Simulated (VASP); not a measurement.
Here is a VASP 6.6.1 calculation.

INCAR

```
SYSTEM = In2SbAs
  PREC = Accurate
  ENCUT = 500
  EDIFF = 1E-6
  ISMEAR = 0
  SIGMA = 0.1
  LREAL = .False.
  LASPH = .True.
  NELM = 120
  ALGO = Normal
  ISIF = 2
  LWAVE = .False.
  LCHARG = .False.
  GGA = PE
  NBANDS = 26
  GGA_COMPAT = .False.
```

Contents of KPOINTS:

```
Automatic mesh
0
Gamma
  4 4 4
  0 0 0
```

Contents of POSCAR:

```
In2SbAs
1.0
    4.2027357000      0.0000000000      0.0000000000
    0.0000000000      4.2027357000      0.0000000000
    0.0000000000      0.0000000000      5.9435658200
In Sb As
2 1 1
Direct
    0.5000000000      0.0000000000      0.7500000000
    0.0000000000      0.5000000000      0.2500000000
    0.0000000000      0.0000000000      0.5000000000
    0.5000000000      0.5000000000      0.0000000000
```

Potentials or basis: VASP PAW PBE potentials, release 64 (In_d, Sb, As).

Run with:

```bash
$ cat potpaw_PBE.64/In_d/POTCAR potpaw_PBE.64/Sb/POTCAR potpaw_PBE.64/As/POTCAR > POTCAR
$ mpirun -np 1 vasp_std > vasp.out
```

Q: Estimate the band gap on the k mesh.

A: 0.44 eV.

Q: What does it give for the pressure?

A: 17.3 GPa.

Stress tensor (GPa, compression positive):
```
17.71  0.00  0.00
 0.00 17.71  0.00
 0.00  0.00 16.58
```

Caveat: the cell stands under pressure; semilocal functionals underestimate gaps, and a narrow one can read as zero; spin-orbit coupling is left out, which moves the levels of the heavy elements; forces of over 1 eV/Å act on the atoms, so gaps and moduli don't describe the material at rest. A k mesh can miss the band edges.

The PBE single point behind this (4 atoms in its input) took 41 s (wall time) on one MPI rank of Intel Xeon 8481C. The host was shared with other jobs.
